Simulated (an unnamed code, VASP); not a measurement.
# Te: VASP beside the unnamed code

File INCAR:

```
  ALGO = Normal
  EDIFF = 1E-7
  ENCUT = 520
  GGA = PE
  ISIF = 2
  ISMEAR = -1
  LASPH = T
  LCHARG = T
  LELF = T
  LREAL = F
  LVHAR = T
  LWAVE = F
  NBANDS = 20
  NELM = 100
  PREC = Accurate
  SIGMA = 0.05
```

Contents of KPOINTS:

```
k-points
0
Gamma
  9 6 3
```

The input POSCAR:

```
Te
1.0
    3.1921722164      0.0000000000      0.0000000000
    0.0000000000      4.8359298124      0.0000000000
    0.0000000000      0.0000000000      9.1618462321
Te
4
Direct
    0.5000000000      0.0125320000      0.5091860000
    0.5000000000      0.9874680000      0.0091860000
    0.5000000000      0.4547290000      0.2608140000
    0.5000000000      0.5452710000      0.7608140000
```

File input.yaml:

```yaml
crystal:
  lattice:
    - [3.1921722164, 0.0, 0.0]
    - [0.0, 4.8359298124, 0.0]
    - [0.0, 0.0, 9.1618462321]
  atoms:
    - { symbol: Te, position: [0.5, 0.012532, 0.509186] }
    - { symbol: Te, position: [0.5, 0.987468, 0.009186] }
    - { symbol: Te, position: [0.5, 0.454729, 0.260814] }
    - { symbol: Te, position: [0.5, 0.545271, 0.760814] }
hamiltonian:
  xc: pbe
  pseudopotentials: { kind: paw }
kpoints:
  mp_grid: { grid: [9, 6, 3] }
scf:
  occupations: { method: fermi_dirac, width: 0.05 }
output:
  forces: true
  stress: true
  eigenvalues: true
```

Alike in both runs: task single point; functional PBE; k mesh 9 × 6 × 3; occupations fermi-dirac, width 0.05 eV; no spin polarisation.

```csv
,VASP,unnamed code
version,VASP 6.6.1,unnamed code
potentials or method,"VASP PAW PBE potentials, release 64 (Te)",unnamed-code PAW
plane-wave cutoff (eV),520,420
valence electrons in the cell,24,64
```

```csv
,VASP,unnamed code,unnamed code less VASP
gap on the k mesh at the Fermi level (eV),none,none,-
pressure (GPa),-2.5,-2.4,+0.04
"traceless stress, the component that is largest in VASP (GPa)",-0.34,-0.34,-0.006
rms of the force components (eV/Å),0.037,0.036,-0.0011
```

Atom by atom the forces differ by 0.001 eV/Å (rms over components). A gap of «none» marks a metal or a gap that the smearing closes. With one functional, cell and mesh, what is left measures potentials, basis and numerics. VASP's potentials hold 24 valence electrons a cell and the unnamed code's 64, so a difference there can come from the potentials and not from the codes.

Spin-orbit coupling is off throughout.

Cost of the runs:

|  | VASP | unnamed code |
| --- | --- | --- |
| wall time | not given | 8.7 s |
| run on | 1 core | 2 threads |
| processor | Intel Xeon 8259CL | Arm Neoverse V1 |
| launch command | `mpirun -np 1 vasp_std > vasp.out` | `dft run input.yaml --threads 2 --pin off --max-ram 5120MiB --backend cpu --events-out ev --progress --plain --runs-dir out` |

Each time is that of a single run on a shared host, so it is rough. A time includes anything else that the run computed. The unnamed code was a development build. These times show the scale of the cost.
